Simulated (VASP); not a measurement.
# Li2ScS2 (P3m1) in VASP: single point with PBE

Aim: the single point of Li2ScS2 with PBE.

Everything below comes from runs of VASP 6.6.1. Logs are shortened: lines on timing, memory, paths and dates and some standing lists are left out, and cuts for length are marked.

### 1 The cell of the first run

The structure is trigonal, space group P3m1 (No. 156). The conventional cell has a = 4.046 Å, b = 4.046 Å, c = 6.484 Å, α = 90.00°, β = 90.00°, γ = 120.00°. Li (site symmetry 3m) has 4 S at 2.40 to 2.85 Å and 3 Li at 2.92 Å and 3 Sc at 3.08 Å within 3.2 Å. Within 3.6 Å of Li (site symmetry 3m) lie 6 S at 2.63 to 3.00 Å and 3 Li at 2.92 Å and 3 Sc at 3.60 Å. Sc (site symmetry 3m) has 4 S at 2.49 to 2.55 Å and 3 Li at 3.08 Å within 3.3 Å. S (site symmetry 3m) has 6 Li at 2.40 to 2.63 Å and 1 Sc at 2.55 Å within 3.2 Å. Within 3.3 Å of S (site symmetry 3m) lie 3 Sc at 2.49 Å and 4 Li at 2.85 to 3.00 Å.

The cell was generated, and may not be a known phase.

### 2 Single point, PBE

Contents of INCAR:

```
PREC = Accurate ; ENCUT = 750
EDIFF = 1E-6 ; ISMEAR = 0
SIGMA = 0.2 ; LREAL = F
LASPH = T ; NELM = 120
ALGO = Normal ; ISIF = 2
LWAVE = F ; LCHARG = T
GGA = PE ; LELF = T
LVHAR = T ; NBANDS = 22
GGA_COMPAT = F
```

Contents of KPOINTS:

```
regular mesh
0
Gamma
  5 5 3
```

Contents of POSCAR:

```
Li2ScS2
1.0
    4.0459289743      0.0000000000      0.0000000000
   -2.0229644871      3.5038772736      0.0000000000
    0.0000000000      0.0000000000      6.4838910544
Li Sc S
2 1 2
Direct
    0.3333333333      0.6666666667      0.6790725827
    0.0000000000      0.0000000000      0.9481363357
    0.6666666667      0.3333333333      0.3703008061
    0.6666666667      0.3333333333      0.7633988118
    0.3333333333      0.6666666667      0.2390914737
```

Potentials or basis: VASP PAW PBE potentials, release 64 (Li_sv, Sc_sv, S).

On the command line:

```console
> cat potpaw_PBE.64/Li_sv/POTCAR potpaw_PBE.64/Sc_sv/POTCAR potpaw_PBE.64/S/POTCAR > POTCAR
> mpirun -np 1 vasp_std > vasp.out
```

OUTCAR:

```text
PREC = Accurate
   ENCUT = 750
   EDIFF = 1E-6
   ISMEAR = 0
   LREAL = F
   LASPH = T
   NELM = 120
   ISIF = 2
   GGA = PE

 ion  position               nearest neighbor table
   1  0.333  0.667  0.679-   4 2.40   4 2.40   4 2.40
   2  0.000  0.000  0.948-   4 2.63   4 2.63   4 2.63
   3  0.667  0.333  0.370-   5 2.49   5 2.49   5 2.49   4 2.55
   4  0.667  0.333  0.763-   1 2.40   1 2.40   1 2.40   3 2.55   2 2.63   2 2.63   2 2.63
   5  0.333  0.667  0.239-   3 2.49   3 2.49   3 2.49

  LATTYP: Found a hexagonal cell.
 ALAT       =     4.0459289743
 C/A-ratio  =     1.6025716456

  Lattice vectors:

 A1 = (   4.0459289743,   0.0000000000,   0.0000000000)
 A2 = (  -2.0229644871,   3.5038772736,   0.0000000000)
 A3 = (   0.0000000000,   0.0000000000,   6.4838910544)

Analysis of symmetry for initial positions (statically):
=====================================================================
 Subroutine PRICEL returns:
 Original cell was already a primitive cell.

 Routine SETGRP: Setting up the symmetry group for a
 hexagonal supercell.

 Subroutine GETGRP returns: Found  6 space group operations
 (whereof  6 operations were pure point group operations)
 out of a pool of 24 trial point group operations.

The static configuration has the point symmetry C_3v.

Analysis of symmetry for dynamics (positions and initial velocities):
=====================================================================
 Subroutine PRICEL returns:
 Original cell was already a primitive cell.

 Routine SETGRP: Setting up the symmetry group for a
 hexagonal supercell.

 Subroutine GETGRP returns: Found  6 space group operations
 (whereof  6 operations were pure point group operations)
 out of a pool of 24 trial point group operations.

The dynamic configuration has the point symmetry C_3v.

 Subroutine INISYM returns: Found  6 space group operations
 (whereof  6 operations are pure point group operations),
 and found     1 'primitive' translations

----------------------------------------------------------------------------------------

                                     Primitive cell

  volume of cell :      91.9185

  direct lattice vectors                    reciprocal lattice vectors
     4.045928974  0.000000000  0.000000000     0.247162025  0.142699062  0.000000000
    -2.022964487  3.503877274  0.000000000     0.000000000  0.285398124  0.000000000
     0.000000000  0.000000000  6.483891054     0.000000000  0.000000000  0.154228378

  length of vectors
     4.045928974  4.045928974  6.483891054     0.285398124  0.285398124  0.154228378

  position of ions in fractional coordinates (direct lattice)
     0.333333333  0.666666667  0.679072583
     0.000000000  0.000000000  0.948136336
     0.666666667  0.333333333  0.370300806
     0.666666667  0.333333333  0.763398812
     0.333333333  0.666666667  0.239091474

  ion indices of the primitive-cell ions
   primitive index   ion index
                 1           1
                 2           2
                 3           3
                 4           4
                 5           5

----------------------------------------------------------------------------------------

 KPOINTS: regular mesh

Automatic generation of k-mesh.
 Grid dimensions read from file:
 generate k-points for:    5    5    3

 Generating k-lattice:

  Cartesian coordinates                     Fractional coordinates (reciprocal lattice)
     0.049432405  0.028539812  0.000000000     0.200000000  0.000000000  0.000000000
     0.000000000  0.057079625  0.000000000     0.000000000  0.200000000  0.000000000
     0.000000000  0.000000000  0.051409459     0.000000000  0.000000000  0.333333333

  Length of vectors
     0.057079625  0.057079625  0.051409459

  Shift w.r.t. Gamma in fractional coordinates (k-lattice)
     0.000000000  0.000000000  0.000000000

 Subroutine IBZKPT returns following result:
 ===========================================

 Found     12 irreducible k-points:

 Following reciprocal coordinates:
            Coordinates               Weight
  0.000000  0.000000  0.000000      1.000000
  0.200000  0.000000  0.000000      6.000000
  0.400000 -0.000000  0.000000      6.000000
  0.200000  0.200000  0.000000      6.000000
  0.400000  0.200000  0.000000      6.000000
  0.000000  0.000000  0.333333      2.000000
  0.200000  0.000000  0.333333      6.000000
  0.000000  0.200000  0.333333      6.000000
  0.400000 -0.000000  0.333333      6.000000
  0.000000  0.400000  0.333333      6.000000
  0.200000  0.200000  0.333333     12.000000
  0.400000  0.200000  0.333333     12.000000
   k-points           NKPTS =     12   k-points in BZ     NKDIM =     12   number of bands    NBANDS=     22
   number of dos      NEDOS =    301   number of ions     NIONS =      5
   total plane-waves  NPLWV =  77760
   dimension x,y,z NGX =    36 NGY =   36 NGZ =   60
   dimension x,y,z NGXF=    72 NGYF=   72 NGZF=  120
   ions per type =               2   1   2
   NGX,Y,Z   is equivalent  to a cutoff of  14.79, 14.79, 15.38 a.u.
   NGXF,Y,Z  is equivalent  to a cutoff of  29.58, 29.58, 30.77 a.u.
 SYSTEM =  unknown system
   PREC   = accura    normal or accurate (medium, high low for compatibility)
   ISTART =      0    job   : 0-new  1-cont  2-samecut
   ICHARG =      2    charge: 1-file 2-atom 10-const
   ISPIN  =      1    spin polarized calculation?
   LNONCOLLINEAR =      F non collinear calculations
   LSORBIT =      F    spin-orbit coupling
   LASPH  =      T    aspherical Exc in radial PAW
   ENCUT  =  750.0 eV  55.12 Ry    7.42 a.u.   9.03  9.03 14.48*2*pi/ulx,y,z
   NELM   =    120;   NELMIN=  2; NELMDL= -5     # of ELM steps
   EDIFF  = 0.1E-05   stopping-criterion for ELM
   LREAL  =      F    real-space projection
   EDIFFG = 0.1E-04   stopping-criterion for IOM
   NSW    =      0    number of steps for IOM
   IBRION =     -1    ionic relax: 0-MD 1-quasi-New 2-CG
   NFREE  =      0    steps in history (QN), initial steepest desc. (CG)
   ISIF   =      2    stress and relaxation
   ISYM   =      2    0-nonsym 1-usesym 2-fastsym
   POTIM  = 0.5000    time-step for ionic-motion
   TEBEG  =    0.0;   TEEND  =   0.0 temperature during run
   PSTRESS=    0.0 pullay stress
   NELECT =      29.0000    total number of electrons
   NUPDOWN=      -1.0000    fix difference up-down
   EMIN   =  10.00;   EMAX   =-10.00  energy-range for DOS
   EFERMI =   0.00;   METHOD = LEGACY
   ISMEAR =     0;   SIGMA  =   0.20  broadening in eV -4-tet -1-fermi 0-gaus
   EFERMI_NEDOS =   21; number of points for ismear=-14 and -15
   IALGO  =     38    algorithm
   IMIX   =      4    mixing-type and parameters
     AMIX     =   0.40;   BMIX     =  1.00
     AMIX_MAG =   1.60;   BMIX_MAG =  1.00
  volume/ion in A,a.u.               =      18.38       124.06
  Fermi-wavevector in a.u.,A,eV,Ry     =   1.114482  2.106066 16.899402  1.242071
  Thomas-Fermi vector in A             =   2.251078
   LORBIT       =      0    0 simple, 1 ext, 2 COOP (PROOUT), +10 PAW based schemes
   GGA     = PE    functional components
   LHFCALC =     F    Hartree Fock is set to
   AEXX    =    0.0000 exact exchange contribution
   IVDW    =     0    specifies the selected vdW correction
   LEPSILON=     F    determine dielectric tensor
   LRPA    =     F    only Hartree local field effects (RPA)
 non-spin polarized calculation
 Gauss-broadening in eV      SIGMA  =   0.20
  energy-cutoff  :      750.00
  volume of cell :       91.92
 maximum number of plane-waves:      4321
   NGX = 19   NGY = 19   NGZ = 29

 number of electron      28.9999999 magnetization

 Free energy of the ion-electron system (eV)
  ---------------------------------------------------
  ext. energy  EPLUGINS =         0.00000000
  ---------------------------------------------------
  free energy    TOTEN  =       -24.92571583 eV

  energy without entropy =      -24.86967434  energy(sigma->0) =      -24.89769509

 E-fermi :   4.8579     XC(G=0):  -9.0187

 val. band max:        4.8257725221   @ k =   0.0000   0.4000   0.3333
 cond. band min:       4.8591881923   @ k =   0.2000   0.2000   0.0000
 fundamental gap:      0.0334156702
 Fermi energy:         4.8578556080

 k-point     1 :       0.0000    0.0000    0.0000
  band No.  band energies     occupation
      1     -45.5141      2.00000
      2     -42.9072      2.00000
      3     -42.1325      2.00000
      4     -24.2691      2.00000
      5     -24.1470      2.00000
      6     -24.1470      2.00000
[... 14 lines left out ...]
     21       7.8754      0.00000
     22       8.9036      0.00000

 k-point     2 :       0.2000    0.0000    0.0000
  band No.  band energies     occupation
      1     -45.5130      2.00000
      2     -42.9070      2.00000
      3     -42.1323      2.00000
      4     -24.2666      2.00000
      5     -24.1673      2.00000
      6     -24.1513      2.00000
[... 14 lines left out ...]
     21       8.2984      0.00000
     22       9.2504      0.00000

 k-point     3 :       0.4000   -0.0000    0.0000
  band No.  band energies     occupation
      1     -45.5113      2.00000
      2     -42.9068      2.00000
      3     -42.1320      2.00000
      4     -24.2622      2.00000
      5     -24.2001      2.00000
      6     -24.1582      2.00000
[... 14 lines left out ...]
     21       8.8414      0.00000
     22       9.5800      0.00000

 k-point     4 :       0.2000    0.2000    0.0000
  band No.  band energies     occupation
      1     -45.5116      2.00000
      2     -42.9068      2.00000
      3     -42.1321      2.00000
      4     -24.2631      2.00000
      5     -24.1892      2.00000
      6     -24.1615      2.00000
[... 14 lines left out ...]
     21       8.9022      0.00000
     22       9.3511      0.00000

 k-point     5 :       0.4000    0.2000    0.0000
  band No.  band energies     occupation
      1     -45.5108      2.00000
      2     -42.9067      2.00000
      3     -42.1320      2.00000
      4     -24.2607      2.00000
      5     -24.2007      2.00000
      6     -24.1700      2.00000
[... 14 lines left out ...]
     21       9.1887      0.00000
     22       9.9844      0.00000

 k-point     6 :       0.0000    0.0000    0.3333
  band No.  band energies     occupation
      1     -45.5141      2.00000
      2     -42.9072      2.00000
      3     -42.1325      2.00000
      4     -24.2693      2.00000
      5     -24.1470      2.00000
      6     -24.1470      2.00000
[... 14 lines left out ...]
     21       7.6955      0.00000
     22       8.8815      0.00000

 k-point     7 :       0.2000    0.0000    0.3333
  band No.  band energies     occupation
      1     -45.5130      2.00000
      2     -42.9070      2.00000
      3     -42.1323      2.00000
      4     -24.2668      2.00000
      5     -24.1673      2.00000
      6     -24.1513      2.00000
[... 14 lines left out ...]
     21       8.1157      0.00000
     22       9.2800      0.00000

 k-point     8 :       0.0000    0.2000    0.3333
  band No.  band energies     occupation
      1     -45.5130      2.00000
      2     -42.9070      2.00000
      3     -42.1323      2.00000
      4     -24.2668      2.00000
      5     -24.1673      2.00000
      6     -24.1513      2.00000
[... 14 lines left out ...]
     21       8.0343      0.00000
     22       8.9666      0.00000

 k-point     9 :       0.4000   -0.0000    0.3333
  band No.  band energies     occupation
      1     -45.5113      2.00000
      2     -42.9068      2.00000
      3     -42.1320      2.00000
      4     -24.2623      2.00000
      5     -24.2001      2.00000
      6     -24.1582      2.00000
[... 14 lines left out ...]
     21       8.3966      0.00000
     22       9.5562      0.00000

 k-point    10 :       0.0000    0.4000    0.3333
  band No.  band energies     occupation
      1     -45.5113      2.00000
      2     -42.9068      2.00000
      3     -42.1320      2.00000
      4     -24.2623      2.00000
      5     -24.2001      2.00000
      6     -24.1582      2.00000
[... 14 lines left out ...]
     21       8.1733      0.00000
     22       9.7816      0.00000

 k-point    11 :       0.2000    0.2000    0.3333
  band No.  band energies     occupation
      1     -45.5116      2.00000
      2     -42.9068      2.00000
      3     -42.1321      2.00000
      4     -24.2632      2.00000
      5     -24.1892      2.00000
      6     -24.1615      2.00000
[... 14 lines left out ...]
     21       8.6808      0.00000
     22       9.5280      0.00000

 k-point    12 :       0.4000    0.2000    0.3333
  band No.  band energies     occupation
      1     -45.5108      2.00000
      2     -42.9067      2.00000
      3     -42.1320      2.00000
      4     -24.2608      2.00000
      5     -24.2007      2.00000
      6     -24.1700      2.00000
[... 14 lines left out ...]
     21       8.8462      0.00000
     22       9.5487      0.00000

------------------------ aborting loop because EDIFF is reached ----------------------------------------

  FORCE on cell =-STRESS in cart. coord.  units (eV):
  Direction    XX          YY          ZZ          XY          YZ          ZX
  --------------------------------------------------------------------------------------
  -------------------------------------------------------------------------------------
  Total       -0.1685532     -0.1685532      0.2438229     -0.0000000     -0.0000000      0.0000000
  in kB       -2.9379529     -2.9379529      4.2499348     -0.0000000     -0.0000000      0.0000000
  external PRESSURE =      -0.5419903 kB  Pullay stress =       0.0000000 kB

 VOLUME and BASIS-vectors are now :
 -----------------------------------------------------------------------------
  energy-cutoff  :      750.00
  volume of cell :       91.92
      direct lattice vectors                 reciprocal lattice vectors
     4.045928974  0.000000000  0.000000000     0.247162025  0.142699062  0.000000000
    -2.022964487  3.503877274  0.000000000     0.000000000  0.285398124  0.000000000
     0.000000000  0.000000000  6.483891054     0.000000000  0.000000000  0.154228378

 POSITION                                       TOTAL-FORCE (eV/Angst)
 -----------------------------------------------------------------------------------
     -0.00000      2.33592      4.40303        -0.000000      0.000000      0.028627
      0.00000      0.00000      6.14761        -0.000000      0.000000      0.013100
      2.02296      1.16796      2.40099         0.000000     -0.000000     -0.009498
      2.02296      1.16796      4.94979        -0.000000      0.000000      0.022348
     -0.00000      2.33592      1.55024         0.000000      0.000000     -0.054577
 -----------------------------------------------------------------------------------
    total drift:                               -0.000000      0.000000     -0.000224

  FREE ENERGIE OF THE ION-ELECTRON SYSTEM (eV)
  ---------------------------------------------------
  free  energy   TOTEN  =       -24.9257158306 eV

  energy  without entropy=      -24.8696743448  energy(sigma->0) =      -24.89769509
```

Wall time 60 s (1 thread of Intel Xeon 8481C, shared host); peak memory 0.28 GiB.

Results:

| Quantity | Value |
| --- | --- |
| Free energy | -24.9257 eV |
| Pressure | -0.1 GPa |
| Largest force | 0.055 eV/Å |
| Band gap on the k mesh | zero (an odd number of electrons rules out a gap without spin polarisation) |

Forces on the atoms (eV/Å):
```
Li   0.000  0.000  0.029
Li   0.000  0.000  0.013
Sc   0.000  0.000 -0.009
S    0.000  0.000  0.022
S    0.000  0.000 -0.055
```

Stress tensor (GPa, compression positive):
```
-0.29  0.00  0.00
 0.00 -0.29  0.00
 0.00  0.00  0.42
```

Levels at points of the mesh, in eV from the Fermi level:
```csv
k point,band 11,band 12,band 13,band 14,band 15,band 16,band 17,band 18
"(0.00, 0.00, 0.00)",-4.48,-3.49,-3.22,-3.22,0.66,0.66,0.66,1.70
```

The gap in the log of VASP goes by the Fermi energy; the results here count the filled bands.